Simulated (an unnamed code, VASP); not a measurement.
## CdSe: VASP beside the unnamed code

```xyz
2
Lattice="3.8960 0.0000 0.0000 0.0000 3.8960 0.0000 0.0000 0.0000 4.9960" Properties=species:S:1:pos:R:3 pbc="T T T"
Cd    0.0000    0.0000    0.0000
Se    0.0000    0.0000    2.4980
```

Alike in both runs: task relaxation of cell and atoms; functional PBE; k mesh 14 × 14 × 12; occupations gaussian, width 0.1 eV; no spin polarisation.

|  | VASP | unnamed code |
| --- | --- | --- |
| version | VASP 6.6.1 | unnamed code |
| potentials or method | VASP PAW PBE potentials, release 64 (Cd, Se) | scalar-relativistic, plane waves, PAW |
| plane-wave cutoff (eV) | 600 | 420 |
| valence electrons in the cell | 18 | 36 |

|  | VASP | unnamed code | unnamed code less VASP |
| --- | --- | --- | --- |
| gap on the k mesh at the Fermi level, each at its own relaxed structure (eV) | none | none | - |
| relaxed volume (Å³/atom) | 24.52 | 24.46 | -0.058 |
| relaxed length of the cell vector where the two differ most in proportion (Å) | 2.830 | 2.826 | -0.0040 |

A gap of «none» marks a metal or a gap that the smearing closes. VASP's potentials hold 18 valence electrons a cell and the unnamed code's 36, so a difference there can come from the potentials and not from the codes.

Noted on VASP's run: the volume moved by over 15 %.

Run times:

- unnamed code: 245 s of wall time on 1 thread of an Intel Xeon Platinum 8488C (Sapphire Rapids), started by `dft run input.yaml --threads 1 --pin off --max-ram 2560MiB --backend cpu --events-out ev --progress --plain --runs-dir out`.

Each run was timed once on a shared host, so it is rough. The unnamed code's time covers its whole relaxation, of 18 steps. The unnamed code was a development build. These times show the scale of the cost.
